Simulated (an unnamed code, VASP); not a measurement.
# Al2Cu in VASP and in the unnamed code

```
Al Cu
1.0
    -2.93540    2.93540    2.47824
     2.93540   -2.93540    2.47824
     2.93540    2.93540   -2.47824
Al Cu
4 2
Direct
  0.15872 0.65872 0.81744
  0.65872 0.84128 0.50000
  0.84128 0.34128 0.18256
  0.34128 0.15872 0.50000
  0.75000 0.75000 0.00000
  0.25000 0.25000 0.00000
```

Alike in both runs: task single point; functional PBE; k mesh 12 × 12 × 12; occupations gaussian, width 0.15 eV; no spin polarisation.

|  | VASP | unnamed code |
| --- | --- | --- |
| version | VASP 6.6.1 | unnamed code |
| potentials or method | VASP PAW PBE potentials, release 64 (Al, Cu) | scalar-relativistic, plane waves, PAW |
| plane-wave cutoff (eV) | 600 | 420 |
| valence electrons in the cell | 34 | 50 |

|  | VASP | unnamed code | unnamed code less VASP |
| --- | --- | --- | --- |
| gap on the k mesh at the Fermi level (eV) | none | none | - |
| pressure (GPa) | 5.6 | 5.4 | -0.14 |
| traceless stress, the component that is largest in VASP (GPa) | -3.94 | -3.98 | -0.037 |
| rms of the force components (eV/Å) | 0.049 | 0.051 | +0.0016 |

Atom by atom the forces differ by 0.002 eV/Å (rms over components). A gap of «none» marks a metal or a gap that the smearing closes. VASP's potentials hold 34 valence electrons a cell and the unnamed code's 50, so a difference there can come from the potentials and not from the codes.

Run times:

- unnamed code: 12 s of wall time on 2 threads of an Arm Neoverse V2, started by `dft run input.yaml --threads 2 --pin off --max-ram 5120MiB --backend cpu --events-out ev --progress --plain --runs-dir out`.

Each time is that of a single run on a shared host, so it is rough. A time includes anything else that the run computed. The unnamed code was a development build.
